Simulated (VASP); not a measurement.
# K16H (a cell with a defect) in VASP: single point with PBEsol

Aim: the single point of K16H (a cell with a defect) with PBEsol.

Program: VASP 6.6.1. These are calculated values, not measurements. Logs are shortened: lines on timing, memory, paths and dates and some standing lists are left out, and cuts for length are marked.

## 1. The cell of the first run

The cell holds a defect, 17 atoms: a = 10.460 Å, b = 10.460 Å, c = 10.460 Å, α = 90.00°, β = 90.00°, γ = 90.00°.

## 2. Single point, PBEsol

The input, INCAR:

```
ALGO     = Normal         # electronic algorithm
EDIFF    = 1E-6           # SCF threshold, eV
ENCUT    = 400            # plane-wave cutoff, eV
GGA      = PS             # functional
GGA_COMPAT= F            
ISIF     = 2              # what is computed and relaxed
ISMEAR   = -1             # smearing method
LASPH    = T              # aspherical terms in the spheres
LCHARG   = F              # write CHGCAR
LREAL    = F              # projectors in reciprocal space
LWAVE    = F              # write WAVECAR
NBANDS   = 86             # bands
NELM     = 120            # most SCF steps
PREC     = Accurate       # precision mode
SIGMA    = 0.1            # smearing width, eV
```

The input, KPOINTS:

```
k-points
0
Gamma
  2 2 2
```

The input, POSCAR:

```
K16H
1.0
   10.4600000000      0.0000000000      0.0000000000
    0.0000000000     10.4600000000      0.0000000000
    0.0000000000      0.0000000000     10.4600000000
K H
16 1
Direct
    0.0333179732     -0.0220786807     -0.0000503824
    0.4570227533     -0.0129311663      0.0000268642
   -0.0061464627      0.5132834608      0.0001979924
    0.0088989484     -0.0039658700      0.5001882409
    0.2403488528      0.2680581262      0.2513839388
    0.5079251434      0.4917519120      0.0003118547
    0.4885043021      0.0110087954      0.5001058317
    0.7564858509      0.2342271511      0.2387261950
   -0.0153713193      0.5106435946      0.5000554493
    0.2550736138      0.7444079350      0.2365189293
    0.2404421606      0.2681842256      0.7489072658
    0.5120485660      0.4965611855      0.4999756214
    0.7413249522      0.7634039197      0.2456479924
    0.7564039197      0.2343760994      0.7614915870
    0.2551769598      0.7443272467      0.7637076482
    0.7412631931      0.7632381453      0.7545749522
    0.2461397706      0.8388839388      0.0001538241
```

Potentials or basis: VASP PAW PBE potentials, release 64 (K_sv, H).

Command:

```
> cat potpaw_PBE.64/K_sv/POTCAR potpaw_PBE.64/H/POTCAR > POTCAR
> mpirun -np 1 vasp_std > vasp.out
```

OUTCAR:

```text
EDIFF = 1E-6
   ENCUT = 400
   GGA = PS
   ISIF = 2
   ISMEAR = -1
   LASPH = T
   LREAL = F
   NELM = 120
   PREC = Accurate

 ion  position               nearest neighbor table
   1  0.033  0.978  1.000-
   2  0.457  0.987  0.000-
   3  0.994  0.513  0.000-
   4  0.009  0.996  0.500-
   5  0.240  0.268  0.251-
   6  0.508  0.492  0.000-
[... 9 lines left out ...]
  16  0.741  0.763  0.755-
  17  0.246  0.839  0.000-

  LATTYP: Found a simple cubic cell.
 ALAT       =    10.4600000000

  Lattice vectors:

 A1 = (  10.4600000000,   0.0000000000,   0.0000000000)
 A2 = (   0.0000000000,  10.4600000000,   0.0000000000)
 A3 = (   0.0000000000,   0.0000000000,  10.4600000000)

Analysis of symmetry for initial positions (statically):
=====================================================================
 Subroutine PRICEL returns:
 Original cell was already a primitive cell.

 Routine SETGRP: Setting up the symmetry group for a
 simple cubic supercell.

 Subroutine GETGRP returns: Found  1 space group operations
 (whereof  1 operations were pure point group operations)
 out of a pool of 48 trial point group operations.

The static configuration has the point symmetry C_1 .

Analysis of symmetry for dynamics (positions and initial velocities):
=====================================================================
 Subroutine PRICEL returns:
 Original cell was already a primitive cell.

 Routine SETGRP: Setting up the symmetry group for a
 simple cubic supercell.

 Subroutine GETGRP returns: Found  1 space group operations
 (whereof  1 operations were pure point group operations)
 out of a pool of 48 trial point group operations.

The dynamic configuration has the point symmetry C_1 .

 Subroutine INISYM returns: Found  1 space group operations
 (whereof  1 operations are pure point group operations),
 and found     1 'primitive' translations

----------------------------------------------------------------------------------------

                                     Primitive cell

  volume of cell :    1144.4453

  direct lattice vectors                    reciprocal lattice vectors
    10.460000000  0.000000000  0.000000000     0.095602294  0.000000000  0.000000000
     0.000000000 10.460000000  0.000000000     0.000000000  0.095602294  0.000000000
     0.000000000  0.000000000 10.460000000     0.000000000  0.000000000  0.095602294

  length of vectors
    10.460000000 10.460000000 10.460000000     0.095602294  0.095602294  0.095602294

  position of ions in fractional coordinates (direct lattice)
     0.033317973  0.977921319  0.999949618
     0.457022753  0.987068834  0.000026864
     0.993853537  0.513283461  0.000197992
     0.008898948  0.996034130  0.500188241
     0.240348853  0.268058126  0.251383939
     0.507925143  0.491751912  0.000311855
[... 9 lines left out ...]
     0.741263193  0.763238145  0.754574952
     0.246139771  0.838883939  0.000153824

  ion indices of the primitive-cell ions
   primitive index   ion index
                 1           1
                 2           2
                 3           3
                 4           4
                 5           5
                 6           6
[... 9 lines left out ...]
                16          16
                17          17

----------------------------------------------------------------------------------------

 KPOINTS: k-points

Automatic generation of k-mesh.
 Grid dimensions read from file:
 generate k-points for:    2    2    2

 Generating k-lattice:

  Cartesian coordinates                     Fractional coordinates (reciprocal lattice)
     0.047801147  0.000000000  0.000000000     0.500000000  0.000000000  0.000000000
     0.000000000  0.047801147  0.000000000     0.000000000  0.500000000  0.000000000
     0.000000000  0.000000000  0.047801147     0.000000000  0.000000000  0.500000000

  Length of vectors
     0.047801147  0.047801147  0.047801147

  Shift w.r.t. Gamma in fractional coordinates (k-lattice)
     0.000000000  0.000000000  0.000000000

 Subroutine IBZKPT returns following result:
 ===========================================

 Found      8 irreducible k-points:

 Following reciprocal coordinates:
            Coordinates               Weight
  0.000000  0.000000  0.000000      1.000000
  0.500000  0.000000  0.000000      1.000000
  0.000000  0.500000  0.000000      1.000000
  0.000000  0.000000  0.500000      1.000000
  0.500000  0.500000  0.000000      1.000000
  0.000000  0.500000  0.500000      1.000000
  0.500000  0.000000  0.500000      1.000000
  0.500000  0.500000  0.500000      1.000000
   k-points           NKPTS =      8   k-points in BZ     NKDIM =      8   number of bands    NBANDS=     86
   number of dos      NEDOS =    301   number of ions     NIONS =     17
   total plane-waves  NPLWV = 343000
   dimension x,y,z NGX =    70 NGY =   70 NGZ =   70
   dimension x,y,z NGXF=   140 NGYF=  140 NGZF=  140
   ions per type =              16   1
   NGX,Y,Z   is equivalent  to a cutoff of  11.13, 11.13, 11.13 a.u.
   NGXF,Y,Z  is equivalent  to a cutoff of  22.25, 22.25, 22.25 a.u.
 SYSTEM =  unknown system
   PREC   = accura    normal or accurate (medium, high low for compatibility)
   ISTART =      0    job   : 0-new  1-cont  2-samecut
   ICHARG =      2    charge: 1-file 2-atom 10-const
   ISPIN  =      1    spin polarized calculation?
   LNONCOLLINEAR =      F non collinear calculations
   LSORBIT =      F    spin-orbit coupling
   LASPH  =      T    aspherical Exc in radial PAW
   ENCUT  =  400.0 eV  29.40 Ry    5.42 a.u.  17.06 17.06 17.06*2*pi/ulx,y,z
   NELM   =    120;   NELMIN=  2; NELMDL= -5     # of ELM steps
   EDIFF  = 0.1E-05   stopping-criterion for ELM
   LREAL  =      F    real-space projection
   EDIFFG = 0.1E-04   stopping-criterion for IOM
   NSW    =      0    number of steps for IOM
   IBRION =     -1    ionic relax: 0-MD 1-quasi-New 2-CG
   NFREE  =      0    steps in history (QN), initial steepest desc. (CG)
   ISIF   =      2    stress and relaxation
   ISYM   =      2    0-nonsym 1-usesym 2-fastsym
   POTIM  = 0.5000    time-step for ionic-motion
   TEBEG  =    0.0;   TEEND  =   0.0 temperature during run
   PSTRESS=    0.0 pullay stress
   NELECT =     145.0000    total number of electrons
   NUPDOWN=      -1.0000    fix difference up-down
   EMIN   =  10.00;   EMAX   =-10.00  energy-range for DOS
   EFERMI =   0.00;   METHOD = LEGACY
   ISMEAR =    -1;   SIGMA  =   0.10  broadening in eV -4-tet -1-fermi 0-gaus
   EFERMI_NEDOS =   21; number of points for ismear=-14 and -15
   IALGO  =     38    algorithm
   IMIX   =      4    mixing-type and parameters
     AMIX     =   0.40;   BMIX     =  1.00
     AMIX_MAG =   1.60;   BMIX_MAG =  1.00
  volume/ion in A,a.u.               =      67.32       454.30
  Fermi-wavevector in a.u.,A,eV,Ry     =   0.822241  1.553810  9.198631  0.676080
  Thomas-Fermi vector in A             =   1.933541
   LORBIT       =      0    0 simple, 1 ext, 2 COOP (PROOUT), +10 PAW based schemes
   GGA     = PS    functional components
   LHFCALC =     F    Hartree Fock is set to
   AEXX    =    0.0000 exact exchange contribution
   IVDW    =     0    specifies the selected vdW correction
   LEPSILON=     F    determine dielectric tensor
   LRPA    =     F    only Hartree local field effects (RPA)
 non-spin polarized calculation
  energy-cutoff  :      400.00
  volume of cell :     1144.45
 maximum number of plane-waves:     20840
 NGX is ok and might be reduce to    70
   NGX = 35   NGY = 35   NGZ = 35

 number of electron     144.9999989 magnetization

 Free energy of the ion-electron system (eV)
  ---------------------------------------------------
  ext. energy  EPLUGINS =         0.00000000
  ---------------------------------------------------
  free energy    TOTEN  =       -21.47075908 eV

  energy without entropy =      -20.95416452  energy(sigma->0) =      -21.21246180

 E-fermi :  -0.1917     XC(G=0):  -5.7709

 val. band max:       -0.3713573033   @ k =   0.5000   0.5000   0.5000
 cond. band min:      -0.1607106437   @ k =   0.5000   0.5000   0.0000
 fundamental gap:      0.2106466596
 Fermi energy:        -0.1917307164

 k-point     1 :       0.0000    0.0000    0.0000
  band No.  band energies     occupation
      1     -32.1286      2.00000
      2     -32.1226      2.00000
      3     -32.1062      2.00000
      4     -32.1058      2.00000
      5     -32.0946      2.00000
      6     -32.0939      2.00000
[... 76 lines left out ...]
     83       0.6090      0.00067
     84       1.0377      0.00001

 k-point     2 :       0.5000    0.0000    0.0000
  band No.  band energies     occupation
      1     -32.1286      2.00000
      2     -32.1226      2.00000
      3     -32.1062      2.00000
      4     -32.1058      2.00000
      5     -32.0946      2.00000
      6     -32.0939      2.00000
[... 76 lines left out ...]
     83       0.7955      0.00010
     84       0.7998      0.00010

 k-point     3 :       0.0000    0.5000    0.0000
  band No.  band energies     occupation
      1     -32.1286      2.00000
      2     -32.1226      2.00000
      3     -32.1062      2.00000
      4     -32.1058      2.00000
      5     -32.0946      2.00000
      6     -32.0939      2.00000
[... 76 lines left out ...]
     83       0.7927      0.00011
     84       0.7955      0.00010

 k-point     4 :       0.0000    0.0000    0.5000
  band No.  band energies     occupation
      1     -32.1286      2.00000
      2     -32.1226      2.00000
      3     -32.1061      2.00000
      4     -32.1059      2.00000
      5     -32.0945      2.00000
      6     -32.0940      2.00000
[... 76 lines left out ...]
     83       0.8006      0.00010
     84       0.8029      0.00010

 k-point     5 :       0.5000    0.5000    0.0000
  band No.  band energies     occupation
      1     -32.1286      2.00000
      2     -32.1226      2.00000
      3     -32.1062      2.00000
      4     -32.1058      2.00000
      5     -32.0946      2.00000
      6     -32.0939      2.00000
[... 76 lines left out ...]
     83       1.0824      0.00001
     84       1.0941      0.00001

 k-point     6 :       0.0000    0.5000    0.5000
  band No.  band energies     occupation
      1     -32.1286      2.00000
      2     -32.1226      2.00000
      3     -32.1061      2.00000
      4     -32.1059      2.00000
      5     -32.0945      2.00000
      6     -32.0940      2.00000
[... 76 lines left out ...]
     83       1.0622      0.00001
     84       1.1020      0.00000

 k-point     7 :       0.5000    0.0000    0.5000
  band No.  band energies     occupation
      1     -32.1286      2.00000
      2     -32.1226      2.00000
      3     -32.1061      2.00000
      4     -32.1059      2.00000
      5     -32.0945      2.00000
      6     -32.0940      2.00000
[... 76 lines left out ...]
     83       1.0786      0.00001
     84       1.1032      0.00000

 k-point     8 :       0.5000    0.5000    0.5000
  band No.  band energies     occupation
      1     -32.1286      2.00000
      2     -32.1226      2.00000
      3     -32.1061      2.00000
      4     -32.1059      2.00000
      5     -32.0945      2.00000
      6     -32.0940      2.00000
[... 76 lines left out ...]
     83       1.1794      0.00000
     84       1.1979      0.00000
 [bands above 84 left out]

------------------------ aborting loop because EDIFF is reached ----------------------------------------

  FORCE on cell =-STRESS in cart. coord.  units (eV):
  Direction    XX          YY          ZZ          XY          YZ          ZX
  --------------------------------------------------------------------------------------
  -------------------------------------------------------------------------------------
  Total       -0.3419657     -0.2524730     -0.6066814     -0.1124424     -0.0001233      0.0001148
  in kB       -0.4787382     -0.3534521     -0.8493295     -0.1574149     -0.0001727      0.0001607
  external PRESSURE =      -0.5605066 kB  Pullay stress =       0.0000000 kB

 VOLUME and BASIS-vectors are now :
 -----------------------------------------------------------------------------
  energy-cutoff  :      400.00
  volume of cell :     1144.45
      direct lattice vectors                 reciprocal lattice vectors
    10.460000000  0.000000000  0.000000000     0.095602294  0.000000000  0.000000000
     0.000000000 10.460000000  0.000000000     0.000000000  0.095602294  0.000000000
     0.000000000  0.000000000 10.460000000     0.000000000  0.000000000  0.095602294

 POSITION                                       TOTAL-FORCE (eV/Angst)
 -----------------------------------------------------------------------------------
      0.34851     10.22906     10.45947         0.002339      0.005539      0.000397
      4.78046     10.32474      0.00028         0.005772      0.008785      0.000427
     10.39571      5.36894      0.00207        -0.016221     -0.024405     -0.000204
      0.09308     10.41852      5.23197         0.002606     -0.002297      0.000092
      2.51405      2.80389      2.62948         0.003513      0.000950      0.003911
      5.31290      5.14372      0.00326         0.003949     -0.005722     -0.000309
[... 9 lines left out ...]
      7.75361      7.98347      7.89285         0.002798     -0.001864      0.001228
      2.57462      8.77473      0.00161         0.011795      0.024819     -0.000890
 -----------------------------------------------------------------------------------
    total drift:                               -0.001022     -0.000284      0.000138

  FREE ENERGIE OF THE ION-ELECTRON SYSTEM (eV)
  ---------------------------------------------------
  free  energy   TOTEN  =       -21.4707590770 eV

  energy  without entropy=      -20.9541645209  energy(sigma->0) =      -21.21246180
```

Wall time 22 min (1 thread of Intel Xeon 8259CL, shared host); peak memory 0.88 GiB.

What came out:

| Property | Result |
| --- | --- |
| Free energy | -21.4708 eV |
| Pressure | -0.1 GPa |
| Largest force | 0.029 eV/Å |
| Band gap on the k mesh | zero (an odd number of electrons rules out a gap without spin polarisation) |

Forces on the atoms (eV/Å):
```
K    0.002  0.006  0.000
K    0.006  0.009  0.000
K   -0.016 -0.024  0.000
K    0.003 -0.002  0.000
K    0.004  0.001  0.004
K    0.004 -0.006  0.000
K   -0.003 -0.009  0.000
K   -0.005 -0.004  0.009
K    0.001  0.000  0.000
K   -0.005  0.003 -0.012
K    0.003  0.001 -0.004
K   -0.001  0.007  0.000
K    0.003 -0.002 -0.001
K   -0.005 -0.004 -0.009
K   -0.005  0.002  0.012
K    0.003 -0.002  0.001
H    0.012  0.025 -0.001
```

Caveat: the PAW data sets were made with another functional, which shifts forces and pressure a little.
